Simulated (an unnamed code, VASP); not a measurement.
**One calculation of YWF3, two programs**

```
Y W F
1.0
     4.29028    0.00000    0.00000
     0.00000    4.29028    0.00000
     0.00000    0.00000    4.29028
Y W F
1 1 3
Cartesian
  0.0000 0.0000 0.0000
  2.1451 2.1451 2.1451
  2.1451 2.1451 0.0000
  0.0000 2.1451 2.1451
  2.1451 0.0000 2.1451
```

Change from the starting cell: species swapped into the NaWO3 type (Pm-3m, No. 221).

Alike in both runs: functional PBE; k mesh 4 × 4 × 4; occupations gaussian, width 0.1 eV; no spin polarisation.

The unnamed code relaxed the structure, and its values are those at the end. VASP's run is a single point on that final structure, the one shown.

|  | VASP | unnamed code |
| --- | --- | --- |
| version | VASP 6.6.1 | unnamed code |
| potentials or method | VASP PAW PBE potentials, release 64 (Y_sv, W_sv, F), cutoff 520 eV | scalar-relativistic, plane waves, PAW |
| valence electrons in the cell | 46 | 46 |

|  | VASP | unnamed code | unnamed code less VASP |
| --- | --- | --- | --- |
| gap on the k mesh at the Fermi level (eV) | none | none | - |
| pressure (GPa) | 0.5 | 0.1 | -0.39 |

A gap of «none» marks a metal or a gap that the smearing closes.

The k mesh is coarse, so the values compare programs but aren't converged. Spin-orbit coupling is off throughout.

Time and hardware:

- unnamed code: 8.7 s of wall time on 1 thread of an Arm Neoverse V2, started by `dft run input.yaml --threads 1 --pin off --max-ram 2048MiB --backend cpu --events-out ev --progress --plain --runs-dir out`.

Each time is that of a single run on a host shared with other jobs, which can slow it. The unnamed code's time covers its whole relaxation, of 6 steps. The unnamed code was a development build. These times show the scale of the cost.
